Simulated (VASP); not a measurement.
# TiO2 (P4_2/mnm) in VASP: single point with PBE+U

Aim: the single point of TiO2 with PBE+U.

Everything below comes from runs of VASP 6.6.1. Logs are shortened: lines on timing, memory, paths and dates and some standing lists are left out, and cuts for length are marked.

## Step 1: The cell of the first run

It takes space group P4_2/mnm (No. 136, tetragonal). Conventional cell: a = 4.589 Å, b = 4.589 Å, c = 2.958 Å, α = 90.00°, β = 90.00°, γ = 90.00°. Within 2.6 Å of Ti (site symmetry mmm) lie 6 O at 1.96 Å. Within 2.6 Å of O (site symmetry m2m) lie 3 Ti at 1.96 Å and 1 O at 2.57 Å.

## Step 2: Single point, PBE+U, collinear spin

The input, INCAR:

```
SYSTEM = TiO2
PREC = Accurate
ENCUT = 1340
EDIFF = 1E-6
ISMEAR = -1
SIGMA = 0.02
LREAL = .False.
LASPH = .True.
NELM = 200
ALGO = Normal
ISIF = 2
LWAVE = .False.
LCHARG = .True.
ISPIN = 2
MAGMOM = 1 1 0 0 0 0
LORBIT = 11
LMAXMIX = 4
LDAU = .True.
LDAUTYPE = 2
LDAUL = 2 -1
LDAUU = 3 0
LDAUJ = 0 0
LDAUPRINT = 1
GGA = PE
LELF = .True.
LVHAR = .True.
NBANDS = 37
GGA_COMPAT = .False.
```

The input, KPOINTS:

```
regular mesh
0
Gamma
  5 5 7
  0 0 0
```

The input, POSCAR:

```
TiO2
1.0
    4.5887800000      0.0000000000      0.0000000000
    0.0000000000      4.5887800000      0.0000000000
    0.0000000000      0.0000000000      2.9575600000
Ti O
2 4
Direct
    0.0000000000      0.0000000000      0.0000000000
    0.5000000000      0.5000000000      0.5000000000
    0.3023300000      0.3023300000      0.0000000000
    0.1976700000      0.8023300000      0.5000000000
    0.6976700000      0.6976700000      0.0000000000
    0.8023300000      0.1976700000      0.5000000000
```

Potentials or basis: VASP PAW PBE potentials, release 64 (Ti_sv, O_h).

Run with:

```
cat potpaw_PBE.64/Ti_sv/POTCAR potpaw_PBE.64/O_h/POTCAR > POTCAR
mpirun -np 1 vasp_std > vasp.out
```

OUTCAR:

```text
SYSTEM = TiO2
   PREC = Accurate
   ENCUT = 1340
   EDIFF = 1E-6
   ISMEAR = -1
   LREAL = .False.
   LASPH = .True.
   NELM = 200
   ISIF = 2
   ISPIN = 2
   LORBIT = 11
   GGA = PE

 ion  position               nearest neighbor table
   1  0.000  0.000  0.000-   4 1.96   6 1.96   4 1.96   6 1.96   5 1.96   3 1.96
   2  0.500  0.500  0.500-   3 1.96   5 1.96   3 1.96   5 1.96   4 1.96   6 1.96
   3  0.302  0.302  0.000-   2 1.96   2 1.96   1 1.96
   4  0.198  0.802  0.500-   1 1.96   1 1.96   2 1.96
   5  0.698  0.698  0.000-   2 1.96   2 1.96   1 1.96
   6  0.802  0.198  0.500-   1 1.96   1 1.96   2 1.96

  LATTYP: Found a simple tetragonal cell.
 ALAT       =     4.5887800000
 C/A-ratio  =     0.6445198942

  Lattice vectors:

 A1 = (   4.5887800000,   0.0000000000,   0.0000000000)
 A2 = (   0.0000000000,   4.5887800000,   0.0000000000)
 A3 = (   0.0000000000,   0.0000000000,   2.9575600000)

Analysis of symmetry for initial positions (statically):
=====================================================================
 Subroutine PRICEL returns:
 Original cell was already a primitive cell.

 Routine SETGRP: Setting up the symmetry group for a
 simple tetragonal supercell.

 Subroutine GETGRP returns: Found 16 space group operations
 (whereof  8 operations were pure point group operations)
 out of a pool of 16 trial point group operations.

The static configuration has the point symmetry D_2h.
 The point group associated with its full space group is D_4h.

Analysis of symmetry for dynamics (positions and initial velocities):
=====================================================================
 Subroutine PRICEL returns:
 Original cell was already a primitive cell.

 Routine SETGRP: Setting up the symmetry group for a
 simple tetragonal supercell.

 Subroutine GETGRP returns: Found 16 space group operations
 (whereof  8 operations were pure point group operations)
 out of a pool of 16 trial point group operations.

The dynamic configuration has the point symmetry D_2h.
 The point group associated with its full space group is D_4h.

Analysis of structural, dynamic, and magnetic symmetry:
=====================================================================
 Subroutine PRICEL returns:
 Original cell was already a primitive cell.

 Routine SETGRP: Setting up the symmetry group for a
 simple tetragonal supercell.

 Subroutine GETGRP returns: Found 16 space group operations
 (whereof  8 operations were pure point group operations)
 out of a pool of 16 trial point group operations.

The overall configuration has the point symmetry D_2h.
 The point group associated with its full space group is D_4h.

 Subroutine INISYM returns: Found 16 space group operations
 (whereof  8 operations are pure point group operations),
 and found     1 'primitive' translations

----------------------------------------------------------------------------------------

                                     Primitive cell

  volume of cell :      62.2771

  direct lattice vectors                    reciprocal lattice vectors
     4.588780000  0.000000000  0.000000000     0.217922847  0.000000000  0.000000000
     0.000000000  4.588780000  0.000000000     0.000000000  0.217922847  0.000000000
     0.000000000  0.000000000  2.957560000     0.000000000  0.000000000  0.338116556

  length of vectors
     4.588780000  4.588780000  2.957560000     0.217922847  0.217922847  0.338116556

  position of ions in fractional coordinates (direct lattice)
     0.000000000  0.000000000  0.000000000
     0.500000000  0.500000000  0.500000000
     0.302330000  0.302330000  0.000000000
     0.197670000  0.802330000  0.500000000
[... 154 lines left out ...]
  o =  0.2528  v =  0.0000  0.0000  0.0000  0.0000  0.0000 -0.8382  0.0000  0.5453  0.0000 -0.0000      0.0000  0.0000  0.0000  0.0000  0.0000  0.0000  0.0000  0.0000  0.0000  0.0000
  o =  0.2528  v = -0.8382  0.0000  0.5453  0.0000 -0.0000  0.0000  0.0000  0.0000  0.0000  0.0000      0.0000  0.0000  0.0000  0.0000  0.0000  0.0000  0.0000  0.0000  0.0000  0.0000
  o =  0.2703  v =  0.0000  0.0000  0.0000  0.0000  0.0000  0.0000  0.7071  0.0000 -0.7071  0.0000      0.0000  0.0000  0.0000  0.0000  0.0000  0.0000  0.0000  0.0000  0.0000  0.0000
  o =  0.2703  v =  0.0000  0.7071  0.0000 -0.7071  0.0000  0.0000  0.0000  0.0000  0.0000  0.0000      0.0000  0.0000  0.0000  0.0000  0.0000  0.0000  0.0000  0.0000  0.0000  0.0000

atom =   2  type =  1  l = 2

 onsite density matrix

spin component  1

  0.2027  0.0000  0.0770  0.0000 -0.0000
  0.0000  0.1867  0.0000  0.0835  0.0000
  0.0770  0.0000  0.1344  0.0000 -0.0000
  0.0000  0.0835  0.0000  0.1867  0.0000
 -0.0000  0.0000 -0.0000  0.0000  0.1073

spin component  2

  0.2027  0.0000  0.0770  0.0000 -0.0000
  0.0000  0.1867  0.0000  0.0835  0.0000
  0.0770  0.0000  0.1344  0.0000 -0.0000
  0.0000  0.0835  0.0000  0.1867  0.0000
 -0.0000  0.0000 -0.0000  0.0000  0.1073

 occupancies and eigenvectors

  o =  0.0843  v =  0.0000  0.0000  0.0000  0.0000  0.0000 -0.5453  0.0000  0.8382  0.0000  0.0000      0.0000  0.0000  0.0000  0.0000  0.0000  0.0000  0.0000  0.0000  0.0000  0.0000
  o =  0.0843  v = -0.5453  0.0000  0.8382  0.0000  0.0000  0.0000  0.0000  0.0000  0.0000  0.0000      0.0000  0.0000  0.0000  0.0000  0.0000  0.0000  0.0000  0.0000  0.0000  0.0000
  o =  0.1032  v =  0.0000  0.7071  0.0000 -0.7071 -0.0000  0.0000  0.0000  0.0000  0.0000  0.0000      0.0000  0.0000  0.0000  0.0000  0.0000  0.0000  0.0000  0.0000  0.0000  0.0000
  o =  0.1032  v =  0.0000  0.0000  0.0000  0.0000  0.0000  0.0000  0.7071  0.0000 -0.7071 -0.0000      0.0000  0.0000  0.0000  0.0000  0.0000  0.0000  0.0000  0.0000  0.0000  0.0000
  o =  0.1073  v = -0.0000 -0.0000  0.0000  0.0000 -1.0000  0.0000  0.0000  0.0000  0.0000  0.0000      0.0000  0.0000  0.0000  0.0000  0.0000  0.0000  0.0000  0.0000  0.0000  0.0000
  o =  0.1073  v =  0.0000  0.0000  0.0000  0.0000  0.0000 -0.0000 -0.0000  0.0000  0.0000 -1.0000      0.0000  0.0000  0.0000  0.0000  0.0000  0.0000  0.0000  0.0000  0.0000  0.0000
  o =  0.2528  v =  0.0000  0.0000  0.0000  0.0000  0.0000 -0.8382  0.0000 -0.5453  0.0000  0.0000      0.0000  0.0000  0.0000  0.0000  0.0000  0.0000  0.0000  0.0000  0.0000  0.0000
  o =  0.2528  v = -0.8382  0.0000 -0.5453  0.0000  0.0000  0.0000  0.0000  0.0000  0.0000  0.0000      0.0000  0.0000  0.0000  0.0000  0.0000  0.0000  0.0000  0.0000  0.0000  0.0000
  o =  0.2703  v =  0.0000  0.0000  0.0000  0.0000  0.0000  0.0000  0.7071  0.0000  0.7071 -0.0000      0.0000  0.0000  0.0000  0.0000  0.0000  0.0000  0.0000  0.0000  0.0000  0.0000
  o =  0.2703  v =  0.0000  0.7071  0.0000  0.7071 -0.0000  0.0000  0.0000  0.0000  0.0000  0.0000      0.0000  0.0000  0.0000  0.0000  0.0000  0.0000  0.0000  0.0000  0.0000  0.0000

 number of electron      48.0000004 magnetization       0.0000009

 Free energy of the ion-electron system (eV)
  ---------------------------------------------------
  ext. energy  EPLUGINS =         0.00000000
  ---------------------------------------------------
  free energy    TOTEN  =       -49.64354881 eV

  energy without entropy =      -49.64354881  energy(sigma->0) =      -49.64354881

 E-fermi :   6.0305     XC(G=0): -11.4451

 val. band max:        5.6386131673   @ k =   0.0000   0.0000   0.0000
 cond. band min:       7.8129854442   @ k =   0.0000   0.0000   0.0000
 fundamental gap:      2.1743722768
 Fermi energy:         6.0304972270

 spin component 1

 k-point     1 :       0.0000    0.0000    0.0000
  band No.  band energies     occupation
      1     -52.1127      1.00000
      2     -52.0962      1.00000
      3     -28.3768      1.00000
      4     -28.3768      1.00000
      5     -28.2247      1.00000
      6     -28.2247      1.00000
[... 925 lines left out ...]
     35      17.1774      0.00000
     36      17.4822      0.00000
 Fermi energy:         6.0304972270

 spin component 2

 k-point     1 :       0.0000    0.0000    0.0000
  band No.  band energies     occupation
      1     -52.1127      1.00000
      2     -52.0962      1.00000
      3     -28.3768      1.00000
      4     -28.3768      1.00000
      5     -28.2247      1.00000
      6     -28.2247      1.00000
[... 925 lines left out ...]
     35      17.1774      0.00000
     36      17.4822      0.00000
 [bands above 36 left out]

------------------------ aborting loop because EDIFF is reached ----------------------------------------

  FORCE on cell =-STRESS in cart. coord.  units (eV):
  Direction    XX          YY          ZZ          XY          YZ          ZX
  --------------------------------------------------------------------------------------
  -------------------------------------------------------------------------------------
  Total        3.9649236      3.9649236      4.8954720     -0.0000000      0.0000000      0.0000000
  in kB      102.0040396    102.0040396    125.9438949     -0.0000000      0.0000000      0.0000000
  external PRESSURE =     109.9839913 kB  Pullay stress =       0.0000000 kB

 VOLUME and BASIS-vectors are now :
 -----------------------------------------------------------------------------
  energy-cutoff  :     1340.00
  volume of cell :       62.28
      direct lattice vectors                 reciprocal lattice vectors
     4.588780000  0.000000000  0.000000000     0.217922847  0.000000000  0.000000000
     0.000000000  4.588780000  0.000000000     0.000000000  0.217922847  0.000000000
     0.000000000  0.000000000  2.957560000     0.000000000  0.000000000  0.338116556

 POSITION                                       TOTAL-FORCE (eV/Angst)
 -----------------------------------------------------------------------------------
      0.00000      0.00000      0.00000        -0.000000     -0.000000      0.000000
      2.29439      2.29439      1.47878        -0.000000     -0.000000      0.000000
      1.38733      1.38733      0.00000         0.124591      0.124591     -0.000000
      0.90706      3.68172      1.47878        -0.124591      0.124591     -0.000000
      3.20145      3.20145      0.00000        -0.124591     -0.124591      0.000000
      3.68172      0.90706      1.47878         0.124591     -0.124591      0.000000
 -----------------------------------------------------------------------------------
    total drift:                                0.000000      0.000000      0.000000

  FREE ENERGIE OF THE ION-ELECTRON SYSTEM (eV)
  ---------------------------------------------------
  free  energy   TOTEN  =       -49.6435488096 eV

  energy  without entropy=      -49.6435488096  energy(sigma->0) =      -49.64354881

 total charge

# of ion       s       p       d       tot
------------------------------------------
    1        2.231   6.314   1.608  10.153
    2        2.231   6.314   1.608  10.153
    3        1.042   2.361   0.000   3.404
    4        1.042   2.361   0.000   3.404
    5        1.042   2.361   0.000   3.404
    6        1.042   2.361   0.000   3.404
--------------------------------------------------
tot          8.631  22.074   3.215  33.920

 magnetization (x)

# of ion       s       p       d       tot
------------------------------------------
    1        0.000  -0.000  -0.000  -0.000
    2        0.000  -0.000  -0.000  -0.000
    3       -0.000  -0.000   0.000  -0.000
    4       -0.000  -0.000   0.000  -0.000
    5       -0.000  -0.000   0.000  -0.000
    6       -0.000  -0.000   0.000  -0.000
--------------------------------------------------
tot          0.000  -0.000  -0.000  -0.000
```

Run time: 4.8 min. Hardware: 1 thread of Intel Xeon Platinum 8559C (Emerald Rapids), shared host; peak memory 0.61 GiB.

Results:

```
Free energy                                           : -49.6435 eV
Pressure                                              : 11.0 GPa
Largest force                                         : 0.176 eV/Å
Band gap on the k mesh                                : 2.17 eV
Net moment                                            : 0.00 μB per cell
Valence electrons inside the program's atomic spheres : Ti 10.15; O 3.40
```

Forces in eV/Å, atoms in the order of the input:
```
Ti   0.000  0.000  0.000
Ti   0.000  0.000  0.000
O    0.125  0.125  0.000
O   -0.125  0.125  0.000
O   -0.125 -0.125  0.000
O    0.125 -0.125  0.000
```

Stress tensor (GPa, compression positive):
```
10.20  0.00  0.00
 0.00 10.20  0.00
 0.00  0.00 12.59
```

Levels at points of the mesh, in eV from the valence-band top:
Spin up:
| k point | band 20 | band 21 | band 22 | band 23 | band 24 | band 25 | band 26 | band 27 | band 28 | band 29 |
| --- | --- | --- | --- | --- | --- | --- | --- | --- | --- | --- |
| (0.00, 0.00, 0.00) | -2.14 | -0.81 | -0.54 | -0.54 | 0.00 | 2.17 | 2.35 | 2.72 | 2.83 | 2.83 |
Spin down:
| k point | band 20 | band 21 | band 22 | band 23 | band 24 | band 25 | band 26 | band 27 | band 28 | band 29 |
| --- | --- | --- | --- | --- | --- | --- | --- | --- | --- | --- |
| (0.00, 0.00, 0.00) | -2.14 | -0.81 | -0.54 | -0.54 | 0.00 | 2.17 | 2.35 | 2.72 | 2.83 | 2.83 |

Eigenvalues of the final occupation matrices:
| site | spin | trace | eigenvalues |
| --- | --- | --- | --- |
| site 1 d | 1 | 0.82 | 0.08 0.10 0.11 0.25 0.27 |
| site 1 d | 2 | 0.82 | 0.08 0.10 0.11 0.25 0.27 |
| site 2 d | 1 | 0.82 | 0.08 0.10 0.11 0.25 0.27 |
| site 2 d | 2 | 0.82 | 0.08 0.10 0.11 0.25 0.27 |

Caveat: the cell stands under pressure.
